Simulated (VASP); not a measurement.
# KF (P-6m2) in VASP: further runs

KF is run at these levels: PBE, r2SCAN; tasks: single point, relaxation of cell and atoms.

All numbers are computed with VASP 6.6.1; they aren't measurements. Logs are shortened: lines on timing, memory, paths and dates and some standing lists are left out, and cuts for length are marked.

## (1) The cell of the first run

The structure is hexagonal, space group P-6m2 (No. 187). The conventional cell has a = 3.693 Å, b = 3.693 Å, c = 3.362 Å, α = 90.00°, β = 90.00°, γ = 120.00°. K (site symmetry -6m2) has 6 F at 2.71 Å and 8 K at 3.36 to 3.69 Å within 3.7 Å. F (site symmetry -6m2) has 6 K at 2.71 Å and 8 F at 3.36 to 3.69 Å within 3.7 Å.

## (2) Single point, PBE

INCAR

```
ALGO = Normal ; EDIFF = 1E-6
ENCUT = 600 ; GGA = PE
GGA_COMPAT = F ; ISIF = 2
ISMEAR = 0 ; LASPH = T
LCHARG = F ; LREAL = F
LWAVE = F ; NBANDS = 15
NELM = 120 ; PREC = Accurate
SIGMA = 0.01
```

KPOINTS

```
k-points
0
Gamma
  6 6 8
```

POSCAR

```
KF
1.0
    3.6926403666      0.0000000000      0.0000000000
   -1.8463201833      3.1979203645      0.0000000000
    0.0000000000      0.0000000000      3.3618960299
K F
1 1
Direct
    0.0000000000      0.0000000000      0.5000000000
    0.6666666667      0.3333333333      0.0000000000
```

Potentials or basis: VASP PAW PBE potentials, release 64 (K_sv, F).

The run is started by

```bash
$ cat potpaw_PBE.64/K_sv/POTCAR potpaw_PBE.64/F/POTCAR > POTCAR
$ mpirun -np 1 vasp_std > vasp.out
```

OUTCAR:

```text
EDIFF = 1E-6
   ENCUT = 600
   GGA = PE
   ISIF = 2
   ISMEAR = 0
   LASPH = T
   LREAL = F
   NELM = 120
   PREC = Accurate

 ion  position               nearest neighbor table
   1  0.000  0.000  0.500-   2 2.71   2 2.71   2 2.71   2 2.71   2 2.71   2 2.71
   2  0.667  0.333  0.000-   1 2.71   1 2.71   1 2.71   1 2.71   1 2.71   1 2.71

  LATTYP: Found a hexagonal cell.
 ALAT       =     3.6926403666
 C/A-ratio  =     0.9104314789

  Lattice vectors:

 A1 = (   3.6926403666,   0.0000000000,   0.0000000000)
 A2 = (  -1.8463201833,   3.1979203645,   0.0000000000)
 A3 = (   0.0000000000,   0.0000000000,   3.3618960299)

Analysis of symmetry for initial positions (statically):
=====================================================================
 Subroutine PRICEL returns:
 Original cell was already a primitive cell.

 Routine SETGRP: Setting up the symmetry group for a
 hexagonal supercell.

 Subroutine GETGRP returns: Found 12 space group operations
 (whereof 12 operations were pure point group operations)
 out of a pool of 24 trial point group operations.

The static configuration has the point symmetry D_3h.

Analysis of symmetry for dynamics (positions and initial velocities):
=====================================================================
 Subroutine PRICEL returns:
 Original cell was already a primitive cell.

 Routine SETGRP: Setting up the symmetry group for a
 hexagonal supercell.

 Subroutine GETGRP returns: Found 12 space group operations
 (whereof 12 operations were pure point group operations)
 out of a pool of 24 trial point group operations.

The dynamic configuration has the point symmetry D_3h.

 Subroutine INISYM returns: Found 12 space group operations
 (whereof 12 operations are pure point group operations),
 and found     1 'primitive' translations

----------------------------------------------------------------------------------------

                                     Primitive cell

  volume of cell :      39.6999

  direct lattice vectors                    reciprocal lattice vectors
     3.692640367  0.000000000  0.000000000     0.270808934  0.156351611  0.000000000
    -1.846320183  3.197920364  0.000000000     0.000000000  0.312703221  0.000000000
     0.000000000  0.000000000  3.361896030     0.000000000  0.000000000  0.297451198

  length of vectors
     3.692640367  3.692640367  3.361896030     0.312703221  0.312703221  0.297451198

  position of ions in fractional coordinates (direct lattice)
     0.000000000  0.000000000  0.500000000
     0.666666667  0.333333333  0.000000000

  ion indices of the primitive-cell ions
   primitive index   ion index
                 1           1
                 2           2

----------------------------------------------------------------------------------------

 KPOINTS: k-points

Automatic generation of k-mesh.
 Grid dimensions read from file:
 generate k-points for:    6    6    8

 Generating k-lattice:

  Cartesian coordinates                     Fractional coordinates (reciprocal lattice)
     0.045134822  0.026058602  0.000000000     0.166666667 -0.000000000  0.000000000
     0.000000000  0.052117204  0.000000000     0.000000000  0.166666667  0.000000000
     0.000000000  0.000000000  0.037181400     0.000000000  0.000000000  0.125000000

  Length of vectors
     0.052117204  0.052117204  0.037181400

  Shift w.r.t. Gamma in fractional coordinates (k-lattice)
     0.000000000  0.000000000  0.000000000

 Subroutine IBZKPT returns following result:
 ===========================================

 Found     35 irreducible k-points:

 Following reciprocal coordinates:
            Coordinates               Weight
  0.000000  0.000000  0.000000      1.000000
  0.166667  0.000000  0.000000      6.000000
  0.333333 -0.000000  0.000000      6.000000
  0.500000  0.000000  0.000000      3.000000
  0.166667  0.166667  0.000000      6.000000
  0.333333  0.166667  0.000000     12.000000
[... 16 lines left out ...]
  0.166667  0.000000  0.375000     12.000000
  0.333333 -0.000000  0.375000     12.000000
 [... further k-points ...]
   k-points           NKPTS =     35   k-points in BZ     NKDIM =     35   number of bands    NBANDS=     15
   number of dos      NEDOS =    301   number of ions     NIONS =      2
   total plane-waves  NPLWV =  25200
   dimension x,y,z NGX =    30 NGY =   30 NGZ =   28
   dimension x,y,z NGXF=    60 NGYF=   60 NGZF=   56
   ions per type =               1   1
   NGX,Y,Z   is equivalent  to a cutoff of  13.51, 13.51, 13.85 a.u.
   NGXF,Y,Z  is equivalent  to a cutoff of  27.01, 27.01, 27.69 a.u.
 SYSTEM =  unknown system
   PREC   = accura    normal or accurate (medium, high low for compatibility)
   ISTART =      0    job   : 0-new  1-cont  2-samecut
   ICHARG =      2    charge: 1-file 2-atom 10-const
   ISPIN  =      1    spin polarized calculation?
   LNONCOLLINEAR =      F non collinear calculations
   LSORBIT =      F    spin-orbit coupling
   LASPH  =      T    aspherical Exc in radial PAW
   ENCUT  =  600.0 eV  44.10 Ry    6.64 a.u.   7.38  7.38  6.71*2*pi/ulx,y,z
   NELM   =    120;   NELMIN=  2; NELMDL= -5     # of ELM steps
   EDIFF  = 0.1E-05   stopping-criterion for ELM
   LREAL  =      F    real-space projection
   EDIFFG = 0.1E-04   stopping-criterion for IOM
   NSW    =      0    number of steps for IOM
   IBRION =     -1    ionic relax: 0-MD 1-quasi-New 2-CG
   NFREE  =      0    steps in history (QN), initial steepest desc. (CG)
   ISIF   =      2    stress and relaxation
   ISYM   =      2    0-nonsym 1-usesym 2-fastsym
   POTIM  = 0.5000    time-step for ionic-motion
   TEBEG  =    0.0;   TEEND  =   0.0 temperature during run
   PSTRESS=    0.0 pullay stress
   NELECT =      16.0000    total number of electrons
   NUPDOWN=      -1.0000    fix difference up-down
   EMIN   =  10.00;   EMAX   =-10.00  energy-range for DOS
   EFERMI =   0.00;   METHOD = LEGACY
   ISMEAR =     0;   SIGMA  =   0.01  broadening in eV -4-tet -1-fermi 0-gaus
   EFERMI_NEDOS =   21; number of points for ismear=-14 and -15
   IALGO  =     38    algorithm
   IMIX   =      4    mixing-type and parameters
     AMIX     =   0.40;   BMIX     =  1.00
     AMIX_MAG =   1.60;   BMIX_MAG =  1.00
  volume/ion in A,a.u.               =      19.85       133.95
  Fermi-wavevector in a.u.,A,eV,Ry     =   1.209257  2.285164 19.895824  1.462302
  Thomas-Fermi vector in A             =   2.344840
   LORBIT       =      0    0 simple, 1 ext, 2 COOP (PROOUT), +10 PAW based schemes
   GGA     = PE    functional components
   LHFCALC =     F    Hartree Fock is set to
   AEXX    =    0.0000 exact exchange contribution
   IVDW    =     0    specifies the selected vdW correction
   LEPSILON=     F    determine dielectric tensor
   LRPA    =     F    only Hartree local field effects (RPA)
 non-spin polarized calculation
 Gauss-broadening in eV      SIGMA  =   0.01
  energy-cutoff  :      600.00
  volume of cell :       39.70
 maximum number of plane-waves:      1346
 NGX is ok and might be reduce to    30

 number of electron      16.0000000 magnetization

 Free energy of the ion-electron system (eV)
  ---------------------------------------------------
  ext. energy  EPLUGINS =         0.00000000
  ---------------------------------------------------
  free energy    TOTEN  =        -8.17650404 eV

  energy without entropy =       -8.17650404  energy(sigma->0) =       -8.17650404

 E-fermi :  -2.5700     XC(G=0):  -8.2369

 val. band max:       -2.6777587574   @ k =   0.0000   0.0000   0.0000
 cond. band min:       2.9557592148   @ k =   0.0000   0.0000   0.0000
 fundamental gap:      5.6335179722
 Fermi energy:        -2.5699583241

 k-point     1 :       0.0000    0.0000    0.0000
  band No.  band energies     occupation
      1     -29.3251      2.00000
      2     -21.4545      2.00000
      3     -12.5928      2.00000
      4     -12.5928      2.00000
      5     -12.4637      2.00000
      6      -2.8994      2.00000
      7      -2.8994      2.00000
      8      -2.6778      2.00000
      9       2.9558      0.00000
     10       6.1002      0.00000
     11       8.5126      0.00000
     12       8.5126      0.00000
     13      10.9558      0.00000
     14      10.9558      0.00000
     15      14.6969      0.00000

 k-point     2 :       0.1667    0.0000    0.0000
  band No.  band energies     occupation
      1     -29.3064      2.00000
      2     -21.4669      2.00000
      3     -12.6786      2.00000
      4     -12.6257      2.00000
      5     -12.4428      2.00000
      6      -3.0839      2.00000
      7      -2.8867      2.00000
      8      -2.7179      2.00000
      9       3.6435      0.00000
     10       6.3351      0.00000
     11       7.9135      0.00000
     12       8.9441      0.00000
     13      10.6503      0.00000
     14      10.8287      0.00000
     15      14.7185      0.00000

 k-point     3 :       0.3333   -0.0000    0.0000
  band No.  band energies     occupation
      1     -29.2686      2.00000
      2     -21.4923      2.00000
      3     -12.8479      2.00000
      4     -12.6906      2.00000
      5     -12.4006      2.00000
      6      -3.3691      2.00000
      7      -2.8642      2.00000
      8      -2.7975      2.00000
      9       4.9881      0.00000
     10       6.5755      0.00000
     11       7.5783      0.00000
     12      10.0714      0.00000
     13      10.1008      0.00000
     14      10.5919      0.00000
     15      13.4913      0.00000
[... 343 lines left out ...]
 k-point    23 :       0.1667    0.0000    0.3750
  band No.  band energies     occupation
      1     -29.2277      2.00000
      2     -21.4878      2.00000
      3     -12.8872      2.00000
      4     -12.6387      2.00000
      5     -12.5456      2.00000
      6      -3.4497      2.00000
      7      -2.9452      2.00000
      8      -2.9158      2.00000
      9       5.4012      0.00000
     10       7.3409      0.00000
     11       8.2801      0.00000
     12       8.6947      0.00000
     13       9.4078      0.00000
     14       9.5561      0.00000
     15      13.5067      0.00000

 k-point    24 :       0.3333   -0.0000    0.3750
  band No.  band energies     occupation
      1     -29.1982      2.00000
      2     -21.4556      2.00000
      3     -12.9566      2.00000
      4     -12.8597      2.00000
      5     -12.5987      2.00000
      6      -3.3267      2.00000
      7      -3.0711      2.00000
      8      -2.9932      2.00000
      9       5.8107      0.00000
     10       7.0723      0.00000
     11       9.0259      0.00000
     12       9.3582      0.00000
     13      10.0666      0.00000
     14      10.1620      0.00000
     15      13.7248      0.00000

 [... further k-points ...]

------------------------ aborting loop because EDIFF is reached ----------------------------------------

  FORCE on cell =-STRESS in cart. coord.  units (eV):
  Direction    XX          YY          ZZ          XY          YZ          ZX
  --------------------------------------------------------------------------------------
  -------------------------------------------------------------------------------------
  Total       -0.0092112     -0.0092112      0.0022087      0.0000000     -0.0000000      0.0000000
  in kB       -0.3717402     -0.3717402      0.0891387      0.0000000     -0.0000000      0.0000000
  external PRESSURE =      -0.2181139 kB  Pullay stress =       0.0000000 kB

 VOLUME and BASIS-vectors are now :
 -----------------------------------------------------------------------------
  energy-cutoff  :      600.00
  volume of cell :       39.70
      direct lattice vectors                 reciprocal lattice vectors
     3.692640367  0.000000000  0.000000000     0.270808934  0.156351611  0.000000000
    -1.846320183  3.197920364  0.000000000     0.000000000  0.312703221  0.000000000
     0.000000000  0.000000000  3.361896030     0.000000000  0.000000000  0.297451198

 POSITION                                       TOTAL-FORCE (eV/Angst)
 -----------------------------------------------------------------------------------
      0.00000      0.00000      1.68095        -0.000000      0.000000      0.000000
      1.84632      1.06597      0.00000         0.000000      0.000000      0.000000
 -----------------------------------------------------------------------------------
    total drift:                               -0.000000      0.000000      0.000000

  FREE ENERGIE OF THE ION-ELECTRON SYSTEM (eV)
  ---------------------------------------------------
  free  energy   TOTEN  =        -8.1765040393 eV

  energy  without entropy=       -8.1765040393  energy(sigma->0) =       -8.17650404
```

Wall time 24 s (1 thread of AMD EPYC 7R43 (Zen 3), shared host); peak memory 0.14 GiB.

Results:

```yaml
Free_energy: -8.1765 eV
Pressure: 0.0 GPa
Band_gap_on_the_k_mesh: 5.63 eV
```

[end of part 1 of 3]
